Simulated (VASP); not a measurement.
# CdTe in VASP: further runs

Runs on CdTe. Level: PBE+D3(BJ). Tasks: single point.

All numbers are computed with VASP 6.6.1; they aren't measurements. Logs are shortened: lines on timing, memory, paths and dates and some standing lists are left out, and cuts for length are marked.

## Step 1: The cell of the first run

The cell holds a slab with vacuum, 4 atoms: a = 4.680 Å, b = 4.680 Å, c = 18.560 Å, α = 90.00°, β = 90.00°, γ = 120.00°.

## Step 2: Single point, PBE+D3(BJ) (layers slid over each other)

Input file INCAR:

```
SYSTEM = CdTe
PREC = Accurate ; ENCUT = 400
EDIFF = 1E-6 ; ISMEAR = 0
SIGMA = 0.05 ; LREAL = .False.
LASPH = .True. ; NELM = 120
ALGO = Normal ; ISIF = 2
LWAVE = .False. ; LCHARG = .False.
LDIPOL = .True. ; IDIPOL = 3
DIPOL = 0.5 0.5 0.390 ; GGA = PE
IVDW = 12 ; NBANDS = 26
GGA_COMPAT = .False. ; NELMDL = -8
```

Input file KPOINTS:

```
Automatic mesh
0
Gamma
  6 6 1
  0 0 0
```

Input file POSCAR:

```
CdTe
1.0
    4.6795476115      0.0000000000      0.0000000000
   -2.3397738057      4.0526071098      0.0000000000
    0.0000000000      0.0000000000     18.5598975116
Cd Te
2 2
Direct
    0.3333333333      0.6666666667      0.2710116666
    0.6666666667      1.2222222222      0.5366353723
    0.6666666667      0.3333333333      0.2424582354
    1.0000000000      0.8888888889      0.5080819412
```

Potentials or basis: VASP PAW PBE potentials, release 64 (Cd, Te).

Run with:

```
> cat potpaw_PBE.64/Cd/POTCAR potpaw_PBE.64/Te/POTCAR > POTCAR
> mpirun -np 1 vasp_std > vasp.out
```

OUTCAR:

```text
SYSTEM = CdTe
   PREC = Accurate
   ENCUT = 400
   EDIFF = 1E-6
   ISMEAR = 0
   LREAL = .False.
   LASPH = .True.
   NELM = 120
   ISIF = 2
   GGA = PE
   IVDW = 12
   NELMDL = -8
 IVDW          = 12

 ion  position               nearest neighbor table
   1  0.333  0.667  0.271-   3 2.75   3 2.75   3 2.75
   2  0.667  0.222  0.537-   4 2.75   4 2.75   4 2.75
   3  0.667  0.333  0.242-   1 2.75   1 2.75   1 2.75
   4  0.000  0.889  0.508-   2 2.75   2 2.75   2 2.75

  LATTYP: Found a hexagonal cell.
 ALAT       =     4.6795476115
 C/A-ratio  =     3.9661734536

  Lattice vectors:

 A1 = (   4.6795476115,   0.0000000000,   0.0000000000)
 A2 = (  -2.3397738057,   4.0526071098,   0.0000000000)
 A3 = (   0.0000000000,   0.0000000000,  18.5598975116)

Analysis of symmetry for initial positions (statically):
=====================================================================
 Subroutine PRICEL returns:
 Original cell was already a primitive cell.

 Routine SETGRP: Setting up the symmetry group for a
 hexagonal supercell.

 Subroutine GETGRP returns: Found  1 space group operations
 (whereof  1 operations were pure point group operations)
 out of a pool of 24 trial point group operations.

The static configuration has the point symmetry C_1 .

Analysis of symmetry for dynamics (positions and initial velocities):
=====================================================================
 Subroutine PRICEL returns:
 Original cell was already a primitive cell.

 Routine SETGRP: Setting up the symmetry group for a
 hexagonal supercell.

 Subroutine GETGRP returns: Found  1 space group operations
 (whereof  1 operations were pure point group operations)
 out of a pool of 24 trial point group operations.

The dynamic configuration has the point symmetry C_1 .

 Subroutine INISYM returns: Found  1 space group operations
 (whereof  1 operations are pure point group operations),
 and found     1 'primitive' translations

----------------------------------------------------------------------------------------

                                     Primitive cell

  volume of cell :     351.9767

  direct lattice vectors                    reciprocal lattice vectors
     4.679547612  0.000000000  0.000000000     0.213695870  0.123377368  0.000000000
    -2.339773806  4.052607110  0.000000000     0.000000000  0.246754737  0.000000000
     0.000000000  0.000000000 18.559897512     0.000000000  0.000000000  0.053879608

  length of vectors
     4.679547612  4.679547611 18.559897512     0.246754737  0.246754737  0.053879608

  position of ions in fractional coordinates (direct lattice)
     0.333333333  0.666666667  0.271011667
     0.666666667  0.222222222  0.536635372
     0.666666667  0.333333333  0.242458235
     1.000000000  0.888888889  0.508081941

  ion indices of the primitive-cell ions
   primitive index   ion index
                 1           1
                 2           2
                 3           3
                 4           4

----------------------------------------------------------------------------------------

 KPOINTS: Automatic mesh

Automatic generation of k-mesh.
 Grid dimensions read from file:
 generate k-points for:    6    6    1

 Generating k-lattice:

  Cartesian coordinates                     Fractional coordinates (reciprocal lattice)
     0.035615978  0.020562895  0.000000000     0.166666667  0.000000000  0.000000000
     0.000000000  0.041125789  0.000000000     0.000000000  0.166666667  0.000000000
     0.000000000  0.000000000  0.053879608     0.000000000  0.000000000  1.000000000

  Length of vectors
     0.041125789  0.041125789  0.053879608

  Shift w.r.t. Gamma in fractional coordinates (k-lattice)
     0.000000000  0.000000000  0.000000000

 Subroutine IBZKPT returns following result:
 ===========================================

 Found     20 irreducible k-points:

 Following reciprocal coordinates:
            Coordinates               Weight
  0.000000  0.000000  0.000000      1.000000
  0.166667  0.000000  0.000000      2.000000
  0.000000  0.166667  0.000000      2.000000
 -0.166667  0.166667  0.000000      2.000000
  0.333333  0.000000  0.000000      2.000000
  0.000000  0.333333  0.000000      2.000000
[... 12 lines left out ...]
  0.500000 -0.166667  0.000000      2.000000
  0.333333  0.333333  0.000000      2.000000
   k-points           NKPTS =     20   k-points in BZ     NKDIM =     20   number of bands    NBANDS=     26
   number of dos      NEDOS =    301   number of ions     NIONS =      4
   total plane-waves  NPLWV = 129024
   dimension x,y,z NGX =    32 NGY =   32 NGZ =  126
   dimension x,y,z NGXF=    64 NGYF=   64 NGZF=  252
   ions per type =               2   2
   NGX,Y,Z   is equivalent  to a cutoff of  11.37, 11.37, 11.29 a.u.
   NGXF,Y,Z  is equivalent  to a cutoff of  22.74, 22.74, 22.57 a.u.
 SYSTEM =  CdTe
   PREC   = accura    normal or accurate (medium, high low for compatibility)
   ISTART =      0    job   : 0-new  1-cont  2-samecut
   ICHARG =      2    charge: 1-file 2-atom 10-const
   ISPIN  =      1    spin polarized calculation?
   LNONCOLLINEAR =      F non collinear calculations
   LSORBIT =      F    spin-orbit coupling
   LASPH  =      T    aspherical Exc in radial PAW
   ENCUT  =  400.0 eV  29.40 Ry    5.42 a.u.   7.63  7.63 30.27*2*pi/ulx,y,z
   NELM   =    120;   NELMIN=  2; NELMDL= -8     # of ELM steps
   EDIFF  = 0.1E-05   stopping-criterion for ELM
   LREAL  =      F    real-space projection
   EDIFFG = 0.1E-04   stopping-criterion for IOM
   NSW    =      0    number of steps for IOM
   IBRION =     -1    ionic relax: 0-MD 1-quasi-New 2-CG
   NFREE  =      0    steps in history (QN), initial steepest desc. (CG)
   ISIF   =      2    stress and relaxation
   ISYM   =      2    0-nonsym 1-usesym 2-fastsym
   POTIM  = 0.5000    time-step for ionic-motion
   TEBEG  =    0.0;   TEEND  =   0.0 temperature during run
   PSTRESS=    0.0 pullay stress
   NELECT =      36.0000    total number of electrons
   NUPDOWN=      -1.0000    fix difference up-down
   EMIN   =  10.00;   EMAX   =-10.00  energy-range for DOS
   EFERMI =   0.00;   METHOD = LEGACY
   ISMEAR =     0;   SIGMA  =   0.05  broadening in eV -4-tet -1-fermi 0-gaus
   EFERMI_NEDOS =   21; number of points for ismear=-14 and -15
   IALGO  =     38    algorithm
   IMIX   =      4    mixing-type and parameters
     AMIX     =   0.40;   BMIX     =  1.00
     AMIX_MAG =   1.60;   BMIX_MAG =  1.00
  volume/ion in A,a.u.               =      87.99       593.81
  Fermi-wavevector in a.u.,A,eV,Ry     =   0.765604  1.446782  7.975054  0.586150
  Thomas-Fermi vector in A             =   1.865761
   LORBIT       =      0    0 simple, 1 ext, 2 COOP (PROOUT), +10 PAW based schemes
   GGA     = PE    functional components
   LHFCALC =     F    Hartree Fock is set to
   AEXX    =    0.0000 exact exchange contribution
   IVDW    =    12    specifies the selected vdW correction
   LEPSILON=     F    determine dielectric tensor
   LRPA    =     F    only Hartree local field effects (RPA)
 non-spin polarized calculation
 Gauss-broadening in eV      SIGMA  =   0.05
  energy-cutoff  :      400.00
  volume of cell :      351.98
 maximum number of plane-waves:      6421
 NGX is ok and might be reduce to    32
   NGX = 15   NGY = 15   NGZ = 61

 number of electron      36.0000007 magnetization

 dipolmoment           0.000000      0.000000     -0.152762 electrons x Angstroem

 Free energy of the ion-electron system (eV)
  ---------------------------------------------------
  ext. energy  EPLUGINS =         0.00000000
  ---------------------------------------------------
  free energy    TOTEN  =        -8.63290639 eV

  energy without entropy =       -8.63290639  energy(sigma->0) =       -8.63290639

 E-fermi :  -1.9722     XC(G=0):  -4.1539

 val. band max:       -2.1970438047   @ k =   0.0000   0.0000   0.0000
 cond. band min:      -1.6075612221   @ k =   0.0000   0.0000   0.0000
 fundamental gap:      0.5894825825
 Fermi energy:        -1.9722080257

 k-point     1 :       0.0000    0.0000    0.0000
  band No.  band energies     occupation
      1     -13.2739      2.00000
      2     -12.5618      2.00000
      3     -10.9237      2.00000
      4     -10.9233      2.00000
      5     -10.6598      2.00000
      6     -10.6595      2.00000
[... 18 lines left out ...]
     25       2.7831      0.00000
     26       3.1793      0.00000

 k-point     2 :       0.1667    0.0000    0.0000
  band No.  band energies     occupation
      1     -13.2025      2.00000
      2     -12.4907      2.00000
      3     -10.8933      2.00000
      4     -10.8900      2.00000
      5     -10.6718      2.00000
      6     -10.6601      2.00000
[... 18 lines left out ...]
     25       3.0519      0.00000
     26       3.1561      0.00000

 k-point     3 :       0.0000    0.1667    0.0000
  band No.  band energies     occupation
      1     -13.2025      2.00000
      2     -12.4907      2.00000
      3     -10.8936      2.00000
      4     -10.8899      2.00000
      5     -10.6721      2.00000
      6     -10.6599      2.00000
[... 18 lines left out ...]
     25       3.0662      0.00000
     26       3.1547      0.00000

 k-point     4 :      -0.1667    0.1667    0.0000
  band No.  band energies     occupation
      1     -13.2025      2.00000
      2     -12.4908      2.00000
      3     -10.8933      2.00000
      4     -10.8901      2.00000
      5     -10.6718      2.00000
      6     -10.6602      2.00000
[... 18 lines left out ...]
     25       3.0302      0.00000
     26       3.1524      0.00000
[... 380 lines left out ...]
      1     -12.9941      2.00000
      2     -12.2831      2.00000
      3     -10.8090      2.00000
      4     -10.7665      2.00000
      5     -10.6946      2.00000
      6     -10.6621      2.00000
[... 18 lines left out ...]
     25       3.9786      0.00000
     26       4.2510      0.00000

 k-point    19 :       0.5000   -0.1667    0.0000
  band No.  band energies     occupation
      1     -12.9941      2.00000
      2     -12.2832      2.00000
      3     -10.8089      2.00000
      4     -10.7663      2.00000
      5     -10.6944      2.00000
      6     -10.6625      2.00000
[... 18 lines left out ...]
     25       4.0248      0.00000
     26       4.1548      0.00000

 k-point    20 :       0.3333    0.3333    0.0000
  band No.  band energies     occupation
      1     -12.9611      2.00000
      2     -12.2503      2.00000
      3     -10.7876      2.00000
      4     -10.7603      2.00000
      5     -10.6940      2.00000
      6     -10.6725      2.00000
[... 18 lines left out ...]
     25       4.0464      0.00000
     26       4.3935      0.00000

------------------------ aborting loop because EDIFF is reached ----------------------------------------

 vacuum level on the upper side and lower side of the slab       (xc-potential included)        -0.896         0.497

 Edisp (eV)   -0.75810

 E8    (eV) :    -0.3471

  FORCE on cell =-STRESS in cart. coord.  units (eV):
  Direction    XX          YY          ZZ          XY          YZ          ZX
  --------------------------------------------------------------------------------------
  -------------------------------------------------------------------------------------
  Total      -0.26857    -0.22260    -0.85713     0.01410     0.01605     0.00855
  in kB      -1.22252    -1.01326    -3.90159     0.06417     0.07305     0.03891
  external pressure =       -2.05 kB  Pullay stress =        0.00 kB

 VOLUME and BASIS-vectors are now :
 -----------------------------------------------------------------------------
  energy-cutoff  :      400.00
  volume of cell :      351.98
      direct lattice vectors                 reciprocal lattice vectors
     4.679547612  0.000000000  0.000000000     0.213695870  0.123377368  0.000000000
    -2.339773806  4.052607110  0.000000000     0.000000000  0.246754737  0.000000000
     0.000000000  0.000000000 18.559897512     0.000000000  0.000000000  0.053879608

 POSITION                                       TOTAL-FORCE (eV/Angst)
 -----------------------------------------------------------------------------------
     -0.00000      2.70174      5.02995        -0.003061      0.002765      0.087090
      2.59975      0.90058      9.95990        -0.003262      0.003985     -0.031536
      2.33977      1.35087      4.50000         0.000851     -0.005587      0.036994
     -2.07980      3.60232      9.42995         0.005472     -0.001164     -0.092549
 -----------------------------------------------------------------------------------
    total drift:                               -0.000350      0.000386      0.000980

  FREE ENERGIE OF THE ION-ELECTRON SYSTEM (eV)
  ---------------------------------------------------
  free  energy   TOTEN  =        -9.3910045013 eV

  energy  without entropy=       -9.3910045012  energy(sigma->0) =       -9.39100450

 vacuum level on the upper side and lower side of the slab         1.931         3.375
```

Run time: 7.2 min. Hardware: 1 thread of AMD EPYC 7R13, shared host; peak memory 0.38 GiB.

Results:

| Property | Result |
| --- | --- |
| Free energy | -9.3910 eV |
| Largest force | 0.093 eV/Å |
| Band gap on the k mesh | 0.59 eV |
| Dispersion energy per atom | -0.190 eV |

Forces in eV/Å, atoms in the order of the input:
```
Cd  -0.003  0.003  0.087
Cd  -0.003  0.004 -0.032
Te   0.001 -0.006  0.037
Te   0.005 -0.001 -0.093
```

Levels at points of the mesh, in eV from the valence-band top:
```tsv
k point	band 16	band 17	band 18	band 19	band 20	band 21
(0.00, 0.00, 0.00)	-0.71	0.00	0.00	0.59	1.29	3.39
(0.50, 0.00, 0.00)	-1.10	-1.06	-0.35	1.78	2.57	2.90
(0.00, 0.50, 0.00)	-1.09	-1.06	-0.36	1.78	2.60	2.88
(0.50, 0.50, 0.00)	-1.09	-1.07	-0.33	1.78	2.55	2.90
```

Caveat: the cell differs from its parent crystal (layers slid over each other); semilocal functionals underestimate gaps, and a narrow one can read as zero; spin-orbit coupling is left out, which moves the levels of the heavy elements.

## Step 3: Single point, PBE+D3(BJ) (layers slid over each other)

Input file INCAR:

```
SYSTEM = CdTe
PREC     = Accurate       ! precision mode
ENCUT    = 400            ! plane-wave cutoff, eV
EDIFF    = 1E-6           ! SCF threshold, eV
ISMEAR   = 0              ! smearing method
SIGMA    = 0.05           ! smearing width, eV
LREAL    = .FALSE.        ! projectors in reciprocal space
LASPH    = .TRUE.         ! aspherical terms in the spheres
NELM     = 120            ! most SCF steps
ALGO     = Normal         ! electronic algorithm
ISIF     = 2              ! what is computed and relaxed
LWAVE    = .FALSE.        ! write WAVECAR
LCHARG   = .TRUE.         ! write CHGCAR
LDIPOL   = .TRUE.       
IDIPOL   = 3            
DIPOL    = 0.5 0.5 0.390
GGA      = PE             ! functional
IVDW     = 12             ! dispersion correction
LELF     = .TRUE.         ! ELF
LVHAR    = .TRUE.       
LVACPOTAV= .TRUE.       
NBANDS   = 26             ! bands
GGA_COMPAT= .FALSE.      
NELMDL   = -8
```

Input file KPOINTS:

```
regular mesh
0
G
  6 6 1
  0 0 0
```

Input file POSCAR:

```
CdTe
1.0
    4.6795476115      0.0000000000      0.0000000000
   -2.3397738057      4.0526071098      0.0000000000
    0.0000000000      0.0000000000     18.5598975116
Cd Te
2 2
Direct
    0.3333333333      0.6666666667      0.2710116666
    0.2222222222      1.8888888889      0.5366353723
    0.6666666667      0.3333333333      0.2424582354
    0.5555555556      1.5555555556      0.5080819412
```

Potentials or basis: VASP PAW PBE potentials, release 64 (Cd, Te).

Run with:

```
> cat potpaw_PBE.64/Cd/POTCAR potpaw_PBE.64/Te/POTCAR > POTCAR
> mpirun -np 1 vasp_std > vasp.out
```

Run time: 6.5 min. Hardware: 1 thread of AMD EPYC 7R13, shared host; peak memory 0.39 GiB.

It converged, with:

| Item | Value |
| --- | --- |
| Free energy | -9.3896 eV |
| Largest force | 0.103 eV/Å |
| Band gap on the k mesh | 0.50 eV |
| Dispersion energy per atom | -0.190 eV |

Forces on the atoms (eV/Å):
```
Cd   0.010 -0.003  0.098
Cd   0.007 -0.001 -0.020
Te   0.014 -0.011  0.019
Te  -0.031  0.015 -0.097
```

Levels at points of the mesh, in eV from the valence-band top:
```csv
k point,band 16,band 17,band 18,band 19,band 20,band 21
"(0.00, 0.00, 0.00)",-0.80,0.00,0.00,0.50,1.30,3.30
"(0.50, 0.00, 0.00)",-1.21,-1.08,-0.31,1.75,2.46,2.81
"(0.00, 0.50, 0.00)",-1.20,-1.08,-0.32,1.75,2.49,2.79
"(0.50, 0.50, 0.00)",-1.17,-1.08,-0.35,1.71,2.46,2.91
```

Caveat: the cell differs from its parent crystal (layers slid over each other); semilocal functionals underestimate gaps, and a narrow one can read as zero; spin-orbit coupling is left out, which moves the levels of the heavy elements.

(Part 1 of 2 ends here.)
